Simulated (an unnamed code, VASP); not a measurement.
## Cu2O: VASP beside the unnamed code

```
CELL_PARAMETERS angstrom
0.00000 2.55928 2.55928
2.55928 0.00000 2.55928
2.55928 2.55928 0.00000
ATOMIC_POSITIONS crystal
O 0.00000 0.00000 0.00000
Cu 0.25000 0.25000 0.25000
Cu 0.75000 0.75000 0.75000
```

Change from the starting cell: hydrostatic strain +0.5%.

Alike in both runs: task single point; functional PBE; k mesh 8 × 8 × 8; occupations fermi-dirac, width 0.02 eV; no spin polarisation.

|  | VASP | unnamed code |
| --- | --- | --- |
| version | VASP 6.6.1 | unnamed code |
| potentials or method | VASP PAW PBE potentials, release 64 (O, Cu) | plane waves, PAW |
| plane-wave cutoff (eV) | 600 | 420 |
| valence electrons in the cell | 28 | 44 |

The unnamed code gave:

- pressure (GPa): 3.6

Question: Estimate VASP's values.

Answer: Pressure (GPa): 4.1.

With one functional, cell and mesh, what is left measures potentials, basis and numerics. VASP's potentials hold 28 valence electrons a cell and the unnamed code's 44, so a difference there can come from the potentials and not from the codes.

Cost of the runs:

- unnamed code: 2.2 s of wall time on 4 threads of an AMD EPYC (Zen 3), started by `dft run input.yaml --threads 4 --pin off --max-ram 4608MiB --backend cpu --events-out ev --progress --plain --runs-dir out`.

Each time is that of a single run on a host shared with other jobs, which can slow it. A run may also have computed things that aren't shown. The unnamed code was a development build. These times show the scale of the cost.
